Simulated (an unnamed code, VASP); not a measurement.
# Two plane-wave programs on Te2Mo

File INCAR:

```
SYSTEM = Te2Mo
PREC = Accurate
ENCUT = 500
EDIFF = 1E-6
ISMEAR = 0
SIGMA = 0.05
LREAL = .False.
LASPH = .True.
NELM = 120
ALGO = Normal
ISIF = 2
LWAVE = .False.
LCHARG = .False.
GGA = PE
IVDW = 12
NBANDS = 35
GGA_COMPAT = .False.
```

File KPOINTS:

```
regular mesh
0
Gamma
  9 9 2
  0 0 0
```

POSCAR

```
Te2Mo
1.0
    3.5429890043      0.0000000000      0.0000000000
   -1.7714945021      3.0683184831      0.0000000000
    0.0000000000      0.0000000000     13.7031983276
Te Mo
4 2
Direct
    0.1608744577      0.6666666667      0.6173688251
    0.8391255423      0.3333333333      0.1173688251
    0.1608744577      0.6666666667      0.8826311749
    0.8391255423      0.3333333333      0.3826311749
    0.5038839651      0.6666666667      0.2500000000
    0.4961160349      0.3333333333      0.7500000000
```

Input for the unnamed code:

```yaml
crystal:
  lattice:
    - [3.5429890043, 0.0, 0.0]
    - [-1.7714945021, 3.0683184831, 0.0]
    - [0.0, 0.0, 13.7031983276]
  atoms:
    - { symbol: Te, position: [0.1608744577, 0.6666666667, 0.6173688251] }
    - { symbol: Te, position: [0.8391255423, 0.3333333333, 0.1173688251] }
    - { symbol: Te, position: [0.1608744577, 0.6666666667, 0.8826311749] }
    - { symbol: Te, position: [0.8391255423, 0.3333333333, 0.3826311749] }
    - { symbol: Mo, position: [0.5038839651, 0.6666666667, 0.25] }
    - { symbol: Mo, position: [0.4961160349, 0.3333333333, 0.75] }
basis:
  ecutwfc: 420
kpoints:
  mp_grid: { grid: [9, 9, 2] }
hamiltonian:
  xc: pbe
  pseudopotentials: { kind: paw, paw: { folder: soft_1 } }
  dispersion: d3bj
scf:
  occupations: { method: gaussian, width: 0.05 }
output:
  forces: true
  stress: true
  eigenvalues: true
```

Change from the starting cell: mode 4 frozen in at -0.603 Å, equal normal strain along x and y +0.0133.

Alike in both runs: task single point; functional PBE; dispersion D3(BJ); k mesh 9 × 9 × 2; occupations gaussian, width 0.05 eV; no spin polarisation.

|  | VASP | unnamed code |
| --- | --- | --- |
| version | VASP 6.6.1 | unnamed code |
| potentials or method | VASP PAW PBE potentials, release 64 (Te, Mo_sv) | scalar-relativistic, plane waves, PAW |
| plane-wave cutoff (eV) | 500 | 420 |
| valence electrons in the cell | 52 | 92 |

The unnamed code gave:

| Item | Value |
| --- | --- |
| gap on the k mesh at the Fermi level (eV) | 0.43 |
| least direct gap on the mesh (eV) | 1.03 |
| pressure (GPa) | -1.1 |
| traceless stress, the component that is largest in VASP (GPa) | 1.89 |
| rms of the force components (eV/Å) | 0.283 |

Q: Estimate VASP's values.

A: gap on the k mesh at the Fermi level (eV): 0.42; least direct gap on the mesh (eV): 1.03; pressure (GPa): -1.1; traceless stress, the component that is largest in VASP (GPa): 1.93; rms of the force components (eV/Å): 0.276.

Atom by atom the forces differ by 0.007 eV/Å (rms over components). VASP's potentials hold 52 valence electrons a cell and the unnamed code's 92, so a difference there can come from the potentials and not from the codes.

Spin-orbit coupling is off throughout.

How long it took:

- unnamed code: 15 s of wall time on 2 threads of an Arm Neoverse V2, started by `dft run input.yaml --threads 2 --pin off --max-ram 4096MiB --backend cpu --events-out ev --progress --plain --runs-dir out`.

Each time is that of a single run on a host shared with other jobs, which can slow it. A run may also have computed things that aren't shown. The unnamed code was a development build. These times show the scale of the cost.
